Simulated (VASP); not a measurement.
A run of VASP 6.6.1 is set up as follows.

INCAR

```
PREC = Accurate
ENCUT = 520
EDIFF = 1E-7
ISMEAR = -1
SIGMA = 0.1
LREAL = F
LASPH = T
NELM = 60
ALGO = Normal
ISIF = 2
LWAVE = F
LCHARG = T
GGA = CA
LELF = T
LVHAR = T
NBANDS = 22
```

The input KPOINTS:

```
regular mesh
0
Gamma
  12 12 18
```

Contents of POSCAR:

```
Ni
1.0
    3.8876013078      0.0000000000      0.0000000000
   -1.9438006539      3.3667614924      0.0000000000
    0.0000000000      0.0000000000      2.3362586391
Ni
3
Direct
    1.0000000000      0.0000000000      0.0000000000
    0.3333333333      0.6666666667      0.5000000000
    0.6666666667      0.3333333333      0.5000000000
```

Potentials or basis: VASP PAW LDA potentials, release 64 (Ni).

Launch:

```bash
$ cat potpaw_LDA.64/Ni/POTCAR > POTCAR
$ mpirun -np 1 vasp_std > vasp.out
```

What does it give for the pressure?

-0.1 GPa.

Estimate the band gap on the k mesh.

zero (bands 15 and 16 overlap by 0.66 eV).

Stress tensor (GPa, compression positive):
```
-0.02  0.00  0.00
 0.00 -0.02  0.00
 0.00  0.00 -0.20
```

Caveat: the run has no spin polarisation. Spin polarisation is off, so any magnetic state and its effect on volume and gap are missing.

Time and hardware: the LDA single point behind this (3 atoms in its input) needed 3.6 min (wall time) on one MPI rank of Intel Xeon 8259CL. The host was shared with other jobs.
